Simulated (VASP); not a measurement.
# Ag in VASP: further runs

Ag is run at these levels: LDA; tasks: single point.

All numbers are computed with VASP 6.6.1; they aren't measurements. Logs are shortened: lines on timing, memory, paths and dates and some standing lists are left out, and cuts for length are marked.

### Step 1. The cell of the first run

The structure is monoclinic, space group C2/m (No. 12). The conventional cell has a = 4.747 Å, b = 2.716 Å, c = 2.801 Å, α = 90.00°, β = 120.93°, γ = 90.00°. Ag (site symmetry 2/m) has 12 Ag at 2.72 to 2.91 Å within 3.6 Å.

### Step 2. Single point, LDA

Input file INCAR:

```
SYSTEM = Ag
ALGO = Normal ; EDIFF = 1E-6
ENCUT = 500 ; GGA = CA
GGA_COMPAT = .False. ; ISIF = 2
ISMEAR = 0 ; LASPH = .True.
LCHARG = .False. ; LREAL = .False.
LWAVE = .False. ; NBANDS = 24
NELM = 120 ; PREC = Accurate
SIGMA = 0.1
```

Input file KPOINTS:

```
k-points
0
Gamma
  5 5 39
  0 0 0
```

Input file POSCAR:

```
Ag
1.0
    6.6368160480      0.0000000000      0.0000000000
    0.0000000000      8.1483235706      0.0000000000
    2.2122720160      1.3580539284      0.8592996872
Ag
3
Direct
    0.0000000000      0.6666666667      0.0000000000
    0.0000000000      0.3333333333      0.0000000000
    0.0000000000      0.0000000000      0.0000000000
```

Potentials or basis: VASP PAW LDA potentials, release 64 (Ag).

On the command line:

```sh
> cat potpaw_LDA.64/Ag/POTCAR > POTCAR
> mpirun -np 1 vasp_std > vasp.out
```

OUTCAR:

```text
SYSTEM = Ag
   EDIFF = 1E-6
   ENCUT = 500
   GGA = CA
   ISIF = 2
   ISMEAR = 0
   LASPH = .True.
   LREAL = .False.
   NELM = 120
   PREC = Accurate

 ion  position               nearest neighbor table
   1  0.000  0.667  0.000-   3 2.72   2 2.72   3 2.73   2 2.73
   2  0.000  0.333  0.000-   3 2.72   1 2.72   3 2.73   1 2.73
   3  0.000  0.000  0.000-   1 2.72   2 2.72   1 2.73   2 2.73

  LATTYP: Found a triclinic cell.
 ALAT       =     2.7343836413
 B/A-ratio  =     3.5833123500
 C/A-ratio  =     2.3095239970
 COS(alpha) =     0.0092135303
 COS(beta)  =     0.6738465423
 COS(gamma) =     0.6921015202

  Lattice vectors:

 A1 = (   2.2122720160,   1.3580539284,   0.8592996872)
 A2 = (   2.2122720160,   9.5063774990,   0.8592996872)
 A3 = (   4.4245440320,  -1.3580539286,   4.2964984360)

Analysis of symmetry for initial positions (statically):
=====================================================================
 Subroutine PRICEL returns following result:

  LATTYP: Found a base centered monoclinic cell.
 ALAT       =     4.7465960120
 B/A-ratio  =     0.5722222514
 C/A-ratio  =     0.5901872076
 COS(beta)  =    -0.5140032112

  Lattice vectors:

 A1 = (  -2.2122720160,  -1.3580539284,  -0.8592996872)
 A2 = (  -2.2122720160,   1.3580539282,  -0.8592996872)
 A3 = (   2.2122720160,  -0.0000000002,  -1.7185993744)

   3 primitive cells build up your supercell.

 Routine SETGRP: Setting up the symmetry group for a
 triclinic supercell.

 Subroutine GETGRP returns: Found  2 space group operations
 (whereof  2 operations were pure point group operations)
 out of a pool of  2 trial point group operations.

The static configuration has the point symmetry S_2 .

Analysis of symmetry for dynamics (positions and initial velocities):
=====================================================================
 Subroutine PRICEL returns following result:

  LATTYP: Found a base centered monoclinic cell.
 ALAT       =     4.7465960120
 B/A-ratio  =     0.5722222514
 C/A-ratio  =     0.5901872076
 COS(beta)  =    -0.5140032112

  Lattice vectors:

 A1 = (  -2.2122720160,  -1.3580539284,  -0.8592996872)
 A2 = (  -2.2122720160,   1.3580539282,  -0.8592996872)
 A3 = (   2.2122720160,  -0.0000000002,  -1.7185993744)

   3 primitive cells build up your supercell.
[... 99 lines left out ...]
   ICHARG =      2    charge: 1-file 2-atom 10-const
   ISPIN  =      1    spin polarized calculation?
   LNONCOLLINEAR =      F non collinear calculations
   LSORBIT =      F    spin-orbit coupling
   LASPH  =      T    aspherical Exc in radial PAW
   ENCUT  =  500.0 eV  36.75 Ry    6.06 a.u.  12.10 14.86  4.99*2*pi/ulx,y,z
   NELM   =    120;   NELMIN=  2; NELMDL= -5     # of ELM steps
   EDIFF  = 0.1E-05   stopping-criterion for ELM
   LREAL  =      F    real-space projection
   EDIFFG = 0.1E-04   stopping-criterion for IOM
   NSW    =      0    number of steps for IOM
   IBRION =     -1    ionic relax: 0-MD 1-quasi-New 2-CG
   NFREE  =      0    steps in history (QN), initial steepest desc. (CG)
   ISIF   =      2    stress and relaxation
   ISYM   =      2    0-nonsym 1-usesym 2-fastsym
   POTIM  = 0.5000    time-step for ionic-motion
   TEBEG  =    0.0;   TEEND  =   0.0 temperature during run
   PSTRESS=    0.0 pullay stress
   NELECT =      33.0000    total number of electrons
   NUPDOWN=      -1.0000    fix difference up-down
   EMIN   =  10.00;   EMAX   =-10.00  energy-range for DOS
   EFERMI =   0.00;   METHOD = LEGACY
   ISMEAR =     0;   SIGMA  =   0.10  broadening in eV -4-tet -1-fermi 0-gaus
   EFERMI_NEDOS =   21; number of points for ismear=-14 and -15
   IALGO  =     38    algorithm
   IMIX   =      4    mixing-type and parameters
     AMIX     =   0.40;   BMIX     =  1.00
     AMIX_MAG =   1.60;   BMIX_MAG =  1.00
  volume/ion in A,a.u.               =      15.49       104.53
  Fermi-wavevector in a.u.,A,eV,Ry     =   1.460568  2.760074 29.024766  2.133260
  Thomas-Fermi vector in A             =   2.577003
   LORBIT       =      0    0 simple, 1 ext, 2 COOP (PROOUT), +10 PAW based schemes
   GGA     = CA    functional components
   LHFCALC =     F    Hartree Fock is set to
   AEXX    =    0.0000 exact exchange contribution
   IVDW    =     0    specifies the selected vdW correction
   LEPSILON=     F    determine dielectric tensor
   LRPA    =     F    only Hartree local field effects (RPA)
 non-spin polarized calculation
 Gauss-broadening in eV      SIGMA  =   0.10
  energy-cutoff  :      500.00
  volume of cell :       46.47
 maximum number of plane-waves:      1199
   NGX = 25   NGY = 29   NGZ =  9

 number of electron      33.0000005 magnetization

 Free energy of the ion-electron system (eV)
  ---------------------------------------------------
  ext. energy  EPLUGINS =         0.00000000
  ---------------------------------------------------
  free energy    TOTEN  =       -11.22851177 eV

  energy without entropy =      -11.22460236  energy(sigma->0) =      -11.22655706

 E-fermi :   9.6440     XC(G=0): -13.1514

 val. band max:        9.6406863626   @ k =  -0.2000  -0.2000   0.1026
 cond. band min:       9.6443102516   @ k =  -0.2000  -0.2000   0.2051
 fundamental gap:      0.0036238890
 Fermi energy:         9.6440075351

 k-point     1 :       0.0000    0.0000    0.0000
  band No.  band energies     occupation
      1       1.0101      2.00000
      2       3.0854      2.00000
      3       3.0854      2.00000
      4       3.7743      2.00000
      5       3.7743      2.00000
      6       3.9688      2.00000
[... 637 lines left out ...]
     23      22.2689      0.00000
     24      24.9780      0.00000

 [... further k-points ...]

------------------------ aborting loop because EDIFF is reached ----------------------------------------

  FORCE on cell =-STRESS in cart. coord.  units (eV):
  Direction    XX          YY          ZZ          XY          YZ          ZX
  --------------------------------------------------------------------------------------
  -------------------------------------------------------------------------------------
  Total        2.7891361      3.0308251     -0.1743579     -0.0133096      0.0405598      0.7660143
  in kB       96.1629093    104.4957800     -6.0114524     -0.4588846      1.3984089     26.4103852
  external PRESSURE =      64.8824123 kB  Pullay stress =       0.0000000 kB

 VOLUME and BASIS-vectors are now :
 -----------------------------------------------------------------------------
  energy-cutoff  :      500.00
  volume of cell :       46.47
      direct lattice vectors                 reciprocal lattice vectors
     6.636816048  0.000000000  0.000000000     0.150674660  0.000000000 -0.387912783
     0.000000000  8.148323571  0.000000000     0.000000000  0.122724631 -0.193956392
     2.212272016  1.358053928  0.859299687     0.000000000  0.000000000  1.163738350

 POSITION                                       TOTAL-FORCE (eV/Angst)
 -----------------------------------------------------------------------------------
      0.00000      5.43222      0.00000        -0.000000     -0.000000     -0.000000
      0.00000      2.71611      0.00000         0.000000      0.000000      0.000000
      0.00000      0.00000      0.00000         0.000000     -0.000000      0.000000
 -----------------------------------------------------------------------------------
    total drift:                               -0.000000      0.000000     -0.000000

  FREE ENERGIE OF THE ION-ELECTRON SYSTEM (eV)
  ---------------------------------------------------
  free  energy   TOTEN  =       -11.2285117675 eV

  energy  without entropy=      -11.2246023552  energy(sigma->0) =      -11.22655706
```

Wall time 19 min (1 thread of Oxide Virtual Turin-like, shared host); peak memory 0.45 GiB.

Results:

```yaml
Free_energy: -11.2285 eV
Pressure: 6.5 GPa
Band_gap_on_the_k_mesh: zero (an odd number of electrons rules out a gap without spin polarisation)
```

Caveat: the stress differs along the axes, from -1 to 10 GPa.

### Step 3. Single point, LDA

This run uses another cell than the first one, of 15.53 Å³/atom.

Input file INCAR:

```
ALGO = Normal
EDIFF = 1E-6
ENCUT = 500
GGA_COMPAT = F
ISIF = 2
ISMEAR = 0
LASPH = T
LCHARG = F
LREAL = F
LWAVE = F
NBANDS = 24
NELM = 120
PREC = Accurate
SIGMA = 0.1
```

Input file KPOINTS:

```
k-points
0
Gamma
  5 5 39
```

Input file POSCAR:

```
Ag
1.0
    6.6349644139     -0.0000398061      0.1567624956
   -0.0000488718      8.1483225200      0.0041375681
    2.2319434345      1.3584768211      0.9153028048
Ag
3
Direct
    0.0000000000      0.6666666667      0.0000000000
    0.0000000000      0.3333333333      0.0000000000
    0.0000000000      0.0000000000      0.0000000000
```

Potentials or basis: VASP PAW LDA potentials, release 64 (Ag).

On the command line:

```sh
> cat potpaw_LDA.64/Ag/POTCAR > POTCAR
> mpirun -np 1 vasp_std > vasp.out
```

OUTCAR:

```text
EDIFF = 1E-6
   ENCUT = 500
   ISIF = 2
   ISMEAR = 0
   LASPH = T
   LREAL = F
   NELM = 120
   PREC = Accurate

 ion  position               nearest neighbor table
   1  0.000  0.667  0.000-   3 2.72   2 2.72   3 2.77   2 2.77
   2  0.000  0.333  0.000-   3 2.72   1 2.72   3 2.77   1 2.77
   3  0.000  0.000  0.000-   1 2.72   2 2.72   1 2.77   2 2.77

  LATTYP: Found a triclinic cell.
 ALAT       =     4.8243242259
 B/A-ratio  =     0.8000525020
 C/A-ratio  =     0.5738709082
 COS(alpha) =     0.0353108646
 COS(beta)  =     0.2269224690
 COS(gamma) =     0.3690160392

  Lattice vectors:

 A1 = (  -0.0609147614,   4.0728522506,  -2.5850083507)
 A2 = (  -2.1710775449,   2.7169934483,   1.6738431140)
 A3 = (   2.2319434345,   1.3584768211,   0.9153028048)

Analysis of symmetry for initial positions (statically):
=====================================================================
 Subroutine PRICEL returns following result:

  LATTYP: Found a triclinic cell.
 ALAT       =     2.7676816412
 B/A-ratio  =     0.9813657092
 C/A-ratio  =     0.9901988928
 COS(alpha) =     0.0006379034
 COS(beta)  =     0.4374985539
 COS(gamma) =     0.4903670290

  Lattice vectors:

 A1 = (   2.2319597251,  -1.3576306853,   0.9139236154)
 A2 = (   0.0000162906,  -2.7161075064,  -0.0013791894)
 A3 = (   2.1710612543,  -0.0008859419,  -1.6724639246)

   3 primitive cells build up your supercell.

 Routine SETGRP: Setting up the symmetry group for a
 triclinic supercell.

 Subroutine GETGRP returns: Found  2 space group operations
 (whereof  2 operations were pure point group operations)
 out of a pool of  2 trial point group operations.

The static configuration has the point symmetry S_2 .

Analysis of symmetry for dynamics (positions and initial velocities):
=====================================================================
 Subroutine PRICEL returns following result:

  LATTYP: Found a triclinic cell.
 ALAT       =     2.7676816412
 B/A-ratio  =     0.9813657092
 C/A-ratio  =     0.9901988928
 COS(alpha) =     0.0006379034
 COS(beta)  =     0.4374985539
 COS(gamma) =     0.4903670290

  Lattice vectors:

 A1 = (   2.2319597251,  -1.3576306853,   0.9139236154)
 A2 = (   0.0000162906,  -2.7161075064,  -0.0013791894)
 A3 = (   2.1710612543,  -0.0008859419,  -1.6724639246)

   3 primitive cells build up your supercell.

 Routine SETGRP: Setting up the symmetry group for a
 triclinic supercell.

 Subroutine GETGRP returns: Found  2 space group operations
 (whereof  2 operations were pure point group operations)
 out of a pool of  2 trial point group operations.

The dynamic configuration has the point symmetry S_2 .

 Subroutine INISYM returns: Found  2 space group operations
 (whereof  2 operations are pure point group operations),
 and found     3 'primitive' translations

[... 29 lines left out ...]
 Generating k-lattice:

  Cartesian coordinates                     Fractional coordinates (reciprocal lattice)
     0.031987649  0.000039829 -0.078060212     0.200000000  0.000000000 -0.000000000
     0.000914209  0.024564580 -0.038687606    -0.000000000  0.200000000 -0.000000000
    -0.000702898 -0.000015111  0.029750136     0.000000000  0.000000000  0.025641026

  Length of vectors
     0.084359991  0.045836505  0.029758442

  Shift w.r.t. Gamma in fractional coordinates (k-lattice)
     0.000000000  0.000000000  0.000000000

 Subroutine IBZKPT returns following result:
 ===========================================

 Found    488 irreducible k-points:

 Following reciprocal coordinates:
            Coordinates               Weight
  0.000000  0.000000  0.000000      1.000000
  0.200000 -0.000000 -0.000000      2.000000
  0.400000 -0.000000  0.000000      2.000000
  0.000000  0.200000 -0.000000      2.000000
  0.200000  0.200000 -0.000000      2.000000
  0.400000  0.200000  0.000000      2.000000
[... 16 lines left out ...]
 -0.200000  0.200000  0.025641      2.000000
  0.000000  0.400000  0.025641      2.000000
 [... further k-points ...]
   k-points           NKPTS =    488   k-points in BZ     NKDIM =    488   number of bands    NBANDS=     24
   number of dos      NEDOS =    301   number of ions     NIONS =      3
   total plane-waves  NPLWV =  57600
   dimension x,y,z NGX =    48 NGY =   60 NGZ =   20
   dimension x,y,z NGXF=    96 NGYF=  120 NGZF=   40
   ions per type =               3
   NGX,Y,Z   is equivalent  to a cutoff of  12.02, 12.24, 12.01 a.u.
   NGXF,Y,Z  is equivalent  to a cutoff of  24.05, 24.48, 24.02 a.u.
 SYSTEM =  unknown system
   PREC   = accura    normal or accurate (medium, high low for compatibility)
   ISTART =      0    job   : 0-new  1-cont  2-samecut
   ICHARG =      2    charge: 1-file 2-atom 10-const
   ISPIN  =      1    spin polarized calculation?
   LNONCOLLINEAR =      F non collinear calculations
   LSORBIT =      F    spin-orbit coupling
   LASPH  =      T    aspherical Exc in radial PAW
   ENCUT  =  500.0 eV  36.75 Ry    6.06 a.u.  12.10 14.86  5.05*2*pi/ulx,y,z
   NELM   =    120;   NELMIN=  2; NELMDL= -5     # of ELM steps
   EDIFF  = 0.1E-05   stopping-criterion for ELM
   LREAL  =      F    real-space projection
   EDIFFG = 0.1E-04   stopping-criterion for IOM
   NSW    =      0    number of steps for IOM
   IBRION =     -1    ionic relax: 0-MD 1-quasi-New 2-CG
   NFREE  =      0    steps in history (QN), initial steepest desc. (CG)
   ISIF   =      2    stress and relaxation
   ISYM   =      2    0-nonsym 1-usesym 2-fastsym
   POTIM  = 0.5000    time-step for ionic-motion
   TEBEG  =    0.0;   TEEND  =   0.0 temperature during run
   PSTRESS=    0.0 pullay stress
   NELECT =      33.0000    total number of electrons
   NUPDOWN=      -1.0000    fix difference up-down
   EMIN   =  10.00;   EMAX   =-10.00  energy-range for DOS
   EFERMI =   0.00;   METHOD = LEGACY
   ISMEAR =     0;   SIGMA  =   0.10  broadening in eV -4-tet -1-fermi 0-gaus
   EFERMI_NEDOS =   21; number of points for ismear=-14 and -15
   IALGO  =     38    algorithm
   IMIX   =      4    mixing-type and parameters
     AMIX     =   0.40;   BMIX     =  1.00
     AMIX_MAG =   1.60;   BMIX_MAG =  1.00
  volume/ion in A,a.u.               =      15.53       104.82
  Fermi-wavevector in a.u.,A,eV,Ry     =   1.459246  2.757574 28.972215  2.129398
  Thomas-Fermi vector in A             =   2.575835
   LORBIT       =      0    0 simple, 1 ext, 2 COOP (PROOUT), +10 PAW based schemes
   GGA     = CA    functional components
   LHFCALC =     F    Hartree Fock is set to
   AEXX    =    0.0000 exact exchange contribution
   IVDW    =     0    specifies the selected vdW correction
   LEPSILON=     F    determine dielectric tensor
   LRPA    =     F    only Hartree local field effects (RPA)
 non-spin polarized calculation
 Gauss-broadening in eV      SIGMA  =   0.10
  energy-cutoff  :      500.00
  volume of cell :       46.60
 maximum number of plane-waves:      1204
   NGX = 25   NGY = 29   NGZ = 11

 number of electron      32.9999999 magnetization

 Free energy of the ion-electron system (eV)
  ---------------------------------------------------
  ext. energy  EPLUGINS =         0.00000000
  ---------------------------------------------------
  free energy    TOTEN  =       -11.24771868 eV

  energy without entropy =      -11.24374412  energy(sigma->0) =      -11.24573140

 E-fermi :   9.5758     XC(G=0): -13.1363

 val. band max:        9.5724281285   @ k =  -0.2000  -0.2000   0.3846
 cond. band min:       9.5787326718   @ k =  -0.4000   0.4000   0.4103
 fundamental gap:      0.0063045432
 Fermi energy:         9.5758006163

 k-point     1 :       0.0000    0.0000    0.0000
  band No.  band energies     occupation
      1       0.9916      2.00000
      2       3.1225      2.00000
      3       3.1225      2.00000
      4       3.7326      2.00000
      5       3.7326      2.00000
      6       3.8794      2.00000
[... 637 lines left out ...]
     23      21.8988      0.00000
     24      25.3664      0.00000

 [... further k-points ...]

------------------------ aborting loop because EDIFF is reached ----------------------------------------

  FORCE on cell =-STRESS in cart. coord.  units (eV):
  Direction    XX          YY          ZZ          XY          YZ          ZX
  --------------------------------------------------------------------------------------
  -------------------------------------------------------------------------------------
  Total        2.5283611      2.4756692      0.0496640     -0.0366150     -0.0013437      0.0623484
  in kB       86.9353557     85.1235918      1.7076491     -1.2589736     -0.0462026      2.1437931
  external PRESSURE =      57.9221989 kB  Pullay stress =       0.0000000 kB

 VOLUME and BASIS-vectors are now :
 -----------------------------------------------------------------------------
  energy-cutoff  :      500.00
  volume of cell :       46.60
      direct lattice vectors                 reciprocal lattice vectors
     6.634964414 -0.000039806  0.156762496     0.159938247  0.000199147 -0.390301062
    -0.000048872  8.148322520  0.004137568     0.004571045  0.122822898 -0.193438032
     2.231943435  1.358476821  0.915302805    -0.027413039 -0.000589321  1.160255301

 POSITION                                       TOTAL-FORCE (eV/Angst)
 -----------------------------------------------------------------------------------
     -0.00003      5.43222      0.00276        -0.000000      0.000000     -0.000000
     -0.00002      2.71611      0.00138         0.000000     -0.000000     -0.000000
      0.00000      0.00000      0.00000         0.000000      0.000000      0.000000
 -----------------------------------------------------------------------------------
    total drift:                               -0.000000      0.000000     -0.000000

  FREE ENERGIE OF THE ION-ELECTRON SYSTEM (eV)
  ---------------------------------------------------
  free  energy   TOTEN  =       -11.2477186825 eV

  energy  without entropy=      -11.2437441248  energy(sigma->0) =      -11.24573140
```

It took 21 min on 1 thread of Oxide Virtual Turin-like, shared host; peak memory 0.45 GiB.

What came out:

| Item | Value |
| --- | --- |
| Free energy | -11.2477 eV |
| Pressure | 5.8 GPa |
| Band gap on the k mesh | zero (an odd number of electrons rules out a gap without spin polarisation) |

Stress tensor (GPa, compression positive):
```
 8.69 -0.13  0.21
-0.13  8.51  0.00
 0.21  0.00  0.17
```

Levels at points of the mesh, in eV from the Fermi level:
```tsv
k point	band 12	band 13	band 14	band 15	band 16	band 17	band 18	band 19	band 20	band 21
(0.00, 0.00, 0.00)	-3.86	-3.86	-3.60	-3.35	-3.35	2.49	2.49	6.33	6.33	8.81
```

Caveat: the stress differs along the axes, from 0 to 9 GPa.

(Part 1 of 2 ends here.)
